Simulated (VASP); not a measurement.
# PbSe (Fm-3m) in VASP: single point with LDA

Aim: the single point of PbSe with LDA.

Program: VASP 6.6.1. These are calculated values, not measurements. Logs are shortened: lines on timing, memory, paths and dates and some standing lists are left out, and cuts for length are marked.

## 1. The cell of the first run

It takes space group Fm-3m (No. 225, cubic). Conventional cell: a = 5.981 Å, b = 5.981 Å, c = 5.981 Å, α = 90.00°, β = 90.00°, γ = 90.00°. Pb (site symmetry m-3m) has 6 Se at 2.99 Å within 3.9 Å. Se (site symmetry m-3m) has 6 Pb at 2.99 Å within 3.9 Å.

## 2. Single point, LDA (26.74 Å³/atom)

INCAR reads:

```
PREC = Accurate
ENCUT = 500
EDIFF = 1E-6
ISMEAR = 0
SIGMA = 0.1
LREAL = False
LASPH = True
NELM = 120
ALGO = Normal
ISIF = 2
LWAVE = False
LCHARG = False
NBANDS = 17
GGA_COMPAT = False
```

KPOINTS reads:

```
regular mesh
0
Gamma
  12 12 12
```

POSCAR reads:

```
PbSe
1.0
    0.0000000000      2.9904658701      2.9904658701
    2.9904658701      0.0000000000      2.9904658701
    2.9904658701      2.9904658701      0.0000000000
Pb Se
1 1
Direct
    0.0000000000      0.0000000000      0.0000000000
    0.5000000000      0.5000000000      0.5000000000
```

Potentials or basis: VASP PAW LDA potentials, release 64 (Pb_d, Se).

Command:

```bash
> cat potpaw_LDA.64/Pb_d/POTCAR potpaw_LDA.64/Se/POTCAR > POTCAR
> mpirun -np 1 vasp_std > vasp.out
```

OUTCAR:

```text
PREC = Accurate
   ENCUT = 500
   EDIFF = 1E-6
   ISMEAR = 0
   LREAL = False
   LASPH = True
   NELM = 120
   ISIF = 2

 ion  position               nearest neighbor table
   1  0.000  0.000  0.000-   2 2.99   2 2.99   2 2.99   2 2.99   2 2.99   2 2.99
   2  0.500  0.500  0.500-   1 2.99   1 2.99   1 2.99   1 2.99   1 2.99   1 2.99

  LATTYP: Found a face centered cubic cell.
 ALAT       =     5.9809317402

  Lattice vectors:

 A1 = (   0.0000000000,   2.9904658701,   2.9904658701)
 A2 = (   2.9904658701,   0.0000000000,   2.9904658701)
 A3 = (   2.9904658701,   2.9904658701,   0.0000000000)

Analysis of symmetry for initial positions (statically):
=====================================================================
 Subroutine PRICEL returns:
 Original cell was already a primitive cell.

 Routine SETGRP: Setting up the symmetry group for a
 face centered cubic supercell.

 Subroutine GETGRP returns: Found 48 space group operations
 (whereof 48 operations were pure point group operations)
 out of a pool of 48 trial point group operations.

The static configuration has the point symmetry O_h .

Analysis of symmetry for dynamics (positions and initial velocities):
=====================================================================
 Subroutine PRICEL returns:
 Original cell was already a primitive cell.

 Routine SETGRP: Setting up the symmetry group for a
 face centered cubic supercell.

 Subroutine GETGRP returns: Found 48 space group operations
 (whereof 48 operations were pure point group operations)
 out of a pool of 48 trial point group operations.

The dynamic configuration has the point symmetry O_h .

 Subroutine INISYM returns: Found 48 space group operations
 (whereof 48 operations are pure point group operations),
 and found     1 'primitive' translations

----------------------------------------------------------------------------------------

                                     Primitive cell

  volume of cell :      53.4868

  direct lattice vectors                    reciprocal lattice vectors
     0.000000000  2.990465870  2.990465870    -0.167198029  0.167198029  0.167198029
     2.990465870  0.000000000  2.990465870     0.167198029 -0.167198029  0.167198029
     2.990465870  2.990465870  0.000000000     0.167198029  0.167198029 -0.167198029

  length of vectors
     4.229157391  4.229157391  4.229157391     0.289595482  0.289595482  0.289595482

  position of ions in fractional coordinates (direct lattice)
     0.000000000  0.000000000  0.000000000
     0.500000000  0.500000000  0.500000000

  ion indices of the primitive-cell ions
   primitive index   ion index
                 1           1
                 2           2

----------------------------------------------------------------------------------------

 KPOINTS: regular mesh

Automatic generation of k-mesh.
 Grid dimensions read from file:
 generate k-points for:   12   12   12

 Generating k-lattice:

  Cartesian coordinates                     Fractional coordinates (reciprocal lattice)
    -0.013933169  0.013933169  0.013933169     0.083333333  0.000000000  0.000000000
     0.013933169 -0.013933169  0.013933169     0.000000000  0.083333333  0.000000000
     0.013933169  0.013933169 -0.013933169     0.000000000  0.000000000  0.083333333

  Length of vectors
     0.024132957  0.024132957  0.024132957

  Shift w.r.t. Gamma in fractional coordinates (k-lattice)
     0.000000000  0.000000000  0.000000000

 Subroutine IBZKPT returns following result:
 ===========================================

 Found     72 irreducible k-points:

 Following reciprocal coordinates:
            Coordinates               Weight
  0.000000  0.000000  0.000000      1.000000
  0.083333  0.000000  0.000000      8.000000
  0.166667  0.000000  0.000000      8.000000
  0.250000  0.000000  0.000000      8.000000
  0.333333  0.000000  0.000000      8.000000
  0.416667  0.000000  0.000000      8.000000
[... 16 lines left out ...]
  0.500000  0.166667  0.000000     24.000000
 -0.416667  0.166667  0.000000     24.000000
 [... further k-points ...]
   k-points           NKPTS =     72   k-points in BZ     NKDIM =     72   number of bands    NBANDS=     17
   number of dos      NEDOS =    301   number of ions     NIONS =      2
   total plane-waves  NPLWV =  32768
   dimension x,y,z NGX =    32 NGY =   32 NGZ =   32
   dimension x,y,z NGXF=    64 NGYF=   64 NGZF=   64
   ions per type =               1   1
   NGX,Y,Z   is equivalent  to a cutoff of  12.58, 12.58, 12.58 a.u.
   NGXF,Y,Z  is equivalent  to a cutoff of  25.16, 25.16, 25.16 a.u.
 SYSTEM =  unknown system
   PREC   = accura    normal or accurate (medium, high low for compatibility)
   ISTART =      0    job   : 0-new  1-cont  2-samecut
   ICHARG =      2    charge: 1-file 2-atom 10-const
   ISPIN  =      1    spin polarized calculation?
   LNONCOLLINEAR =      F non collinear calculations
   LSORBIT =      F    spin-orbit coupling
   LASPH  =      T    aspherical Exc in radial PAW
   ENCUT  =  500.0 eV  36.75 Ry    6.06 a.u.   7.71  7.71  7.71*2*pi/ulx,y,z
   NELM   =    120;   NELMIN=  2; NELMDL= -5     # of ELM steps
   EDIFF  = 0.1E-05   stopping-criterion for ELM
   LREAL  =      F    real-space projection
   EDIFFG = 0.1E-04   stopping-criterion for IOM
   NSW    =      0    number of steps for IOM
   IBRION =     -1    ionic relax: 0-MD 1-quasi-New 2-CG
   NFREE  =      0    steps in history (QN), initial steepest desc. (CG)
   ISIF   =      2    stress and relaxation
   ISYM   =      2    0-nonsym 1-usesym 2-fastsym
   POTIM  = 0.5000    time-step for ionic-motion
   TEBEG  =    0.0;   TEEND  =   0.0 temperature during run
   PSTRESS=    0.0 pullay stress
   NELECT =      20.0000    total number of electrons
   NUPDOWN=      -1.0000    fix difference up-down
   EMIN   =  10.00;   EMAX   =-10.00  energy-range for DOS
   EFERMI =   0.00;   METHOD = LEGACY
   ISMEAR =     0;   SIGMA  =   0.10  broadening in eV -4-tet -1-fermi 0-gaus
   EFERMI_NEDOS =   21; number of points for ismear=-14 and -15
   IALGO  =     38    algorithm
   IMIX   =      4    mixing-type and parameters
     AMIX     =   0.40;   BMIX     =  1.00
     AMIX_MAG =   1.60;   BMIX_MAG =  1.00
  volume/ion in A,a.u.               =      26.74       180.47
  Fermi-wavevector in a.u.,A,eV,Ry     =   1.179422  2.228785 18.926205  1.391037
  Thomas-Fermi vector in A             =   2.315733
   LORBIT       =      0    0 simple, 1 ext, 2 COOP (PROOUT), +10 PAW based schemes
   GGA     = CA    functional components
   LHFCALC =     F    Hartree Fock is set to
   AEXX    =    0.0000 exact exchange contribution
   IVDW    =     0    specifies the selected vdW correction
   LEPSILON=     F    determine dielectric tensor
   LRPA    =     F    only Hartree local field effects (RPA)
 non-spin polarized calculation
 Gauss-broadening in eV      SIGMA  =   0.10
  energy-cutoff  :      500.00
  volume of cell :       53.49
 maximum number of plane-waves:      1380
   NGX = 15   NGY = 15   NGZ = 15

 number of electron      20.0000003 magnetization

 Free energy of the ion-electron system (eV)
  ---------------------------------------------------
  ext. energy  EPLUGINS =         0.00000000
  ---------------------------------------------------
  free energy    TOTEN  =        -9.44575772 eV

  energy without entropy =       -9.44554256  energy(sigma->0) =       -9.44565014

 E-fermi :   5.8443     XC(G=0): -10.1613

 val. band max:        5.8002889238   @ k =   0.5000   0.0000   0.0000
 cond. band min:       5.8883580388   @ k =   0.5000   0.0000   0.0000
 fundamental gap:      0.0880691150
 Fermi energy:         5.8443234754

 k-point     1 :       0.0000    0.0000    0.0000
  band No.  band energies     occupation
      1     -11.1058      2.00000
      2     -11.1058      2.00000
      3     -11.0999      2.00000
      4     -11.0999      2.00000
      5     -11.0999      2.00000
      6      -8.4175      2.00000
[... 9 lines left out ...]
     16      12.1390      0.00000
     17      13.6099      0.00000

 k-point     2 :       0.0833    0.0000    0.0000
  band No.  band energies     occupation
      1     -11.1076      2.00000
      2     -11.1076      2.00000
      3     -11.0996      2.00000
      4     -11.0974      2.00000
      5     -11.0974      2.00000
      6      -8.3572      2.00000
[... 9 lines left out ...]
     16      12.3170      0.00000
     17      14.3229      0.00000

 k-point     3 :       0.1667    0.0000    0.0000
  band No.  band energies     occupation
      1     -11.1137      2.00000
      2     -11.1137      2.00000
      3     -11.0990      2.00000
      4     -11.0896      2.00000
      5     -11.0896      2.00000
      6      -8.1817      2.00000
[... 9 lines left out ...]
     16      12.7540      0.00000
     17      15.6625      0.00000

 k-point     4 :       0.2500    0.0000    0.0000
  band No.  band energies     occupation
      1     -11.1222      2.00000
      2     -11.1222      2.00000
      3     -11.0984      2.00000
      4     -11.0786      2.00000
      5     -11.0786      2.00000
      6      -7.9098      2.00000
[... 9 lines left out ...]
     16      13.4088      0.00000
     17      17.1591      0.00000
[... 343 lines left out ...]
      1     -11.1746      2.00000
      2     -11.1158      2.00000
      3     -11.1001      2.00000
      4     -11.0691      2.00000
      5     -11.0561      2.00000
      6      -7.2849      2.00000
[... 9 lines left out ...]
     16      16.0883      0.00000
     17      16.9717      0.00000

 k-point    23 :       0.5000    0.1667    0.0000
  band No.  band energies     occupation
      1     -11.1758      2.00000
      2     -11.1234      2.00000
      3     -11.0944      2.00000
      4     -11.0673      2.00000
      5     -11.0534      2.00000
      6      -7.0545      2.00000
[... 9 lines left out ...]
     16      16.1567      0.00000
     17      16.5842      0.00000

 k-point    24 :      -0.4167    0.1667    0.0000
  band No.  band energies     occupation
      1     -11.1693      2.00000
      2     -11.1286      2.00000
      3     -11.0907      2.00000
      4     -11.0669      2.00000
      5     -11.0568      2.00000
      6      -7.0202      2.00000
[... 9 lines left out ...]
     16      15.1273      0.00000
     17      17.3056      0.00000

 [... further k-points ...]

------------------------ aborting loop because EDIFF is reached ----------------------------------------

  FORCE on cell =-STRESS in cart. coord.  units (eV):
  Direction    XX          YY          ZZ          XY          YZ          ZX
  --------------------------------------------------------------------------------------
  -------------------------------------------------------------------------------------
  Total        0.6704001      0.6704001      0.6704001      0.0000000      0.0000000      0.0000000
  in kB       20.0815891     20.0815891     20.0815891      0.0000000      0.0000000      0.0000000
  external PRESSURE =      20.0815891 kB  Pullay stress =       0.0000000 kB

 VOLUME and BASIS-vectors are now :
 -----------------------------------------------------------------------------
  energy-cutoff  :      500.00
  volume of cell :       53.49
      direct lattice vectors                 reciprocal lattice vectors
     0.000000000  2.990465870  2.990465870    -0.167198029  0.167198029  0.167198029
     2.990465870  0.000000000  2.990465870     0.167198029 -0.167198029  0.167198029
     2.990465870  2.990465870  0.000000000     0.167198029  0.167198029 -0.167198029

 POSITION                                       TOTAL-FORCE (eV/Angst)
 -----------------------------------------------------------------------------------
      0.00000      0.00000      0.00000         0.000000     -0.000000      0.000000
      2.99047      2.99047      2.99047        -0.000000      0.000000     -0.000000
 -----------------------------------------------------------------------------------
    total drift:                                0.000000     -0.000000     -0.000000

  FREE ENERGIE OF THE ION-ELECTRON SYSTEM (eV)
  ---------------------------------------------------
  free  energy   TOTEN  =        -9.4457577177 eV

  energy  without entropy=       -9.4455425584  energy(sigma->0) =       -9.44565014
```

Wall time 47 s (1 thread of Intel Xeon 8481C, shared host); peak memory 0.2 GiB.

Results:

```
Free energy            : -9.4458 eV
Pressure               : 2.0 GPa
Band gap on the k mesh : 0.09 eV
```

Caveat: spin-orbit coupling is left out, which moves the levels of the heavy elements.
